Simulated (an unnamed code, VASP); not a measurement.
## One calculation of SiC, two programs

```
Si C
1.0
     3.21120    0.00000    0.00000
    -1.60560    2.78098    0.00000
     0.00000    0.00000    5.27060
Si C
2 2
Direct
  0.33333 0.66667 0.00441
  0.66667 0.33333 0.50441
  0.33333 0.66667 0.38059
  0.66667 0.33333 0.88059
```

Alike in both runs: functional LDA; k mesh 12 × 12 × 6; occupations gaussian, width 0.05 eV; no spin polarisation.

The unnamed code relaxed the structure, and its values are those at the end. VASP's run is a single point on that final structure, the one shown.

```csv
,VASP,unnamed code
version,VASP 6.6.1,unnamed code
potentials or method,"VASP PAW LDA potentials, release 64 (Si, C), cutoff 520 eV","scalar-relativistic, plane waves, PAW"
valence electrons in the cell,16,16
```

```tsv
	VASP	unnamed code	unnamed code less VASP
gap on the k mesh at the Fermi level (eV)	2.37	2.38	+0.013
least direct gap on the mesh (eV)	3.62	3.63	+0.009
pressure (GPa)	-25.2	-25.5	-0.34
```

LDA's correlation is that of Perdew and Zunger in VASP and of Perdew and Wang (1992) in the unnamed code. The unnamed code's warnings: stress scf threshold loose.

Cost of the runs:

|  | unnamed code | VASP |
| --- | --- | --- |
| wall time | 31 s | not given |
| run on | 1 thread | 1 core |
| processor | Arm Neoverse N1 | Intel Xeon Platinum 8175M (Skylake/Cascade Lake) |
| launch command | `dft run input.yaml --threads 1 --pin off --max-ram 2048MiB --backend cpu --events-out ev --progress --plain --runs-dir out` | `mpirun -np 1 vasp_std > vasp.out` |

Each run was timed once on a host shared with other jobs, which can slow it. The unnamed code's time covers its whole relaxation, of 3 steps. The unnamed code was a development build. These times show the scale of the cost.
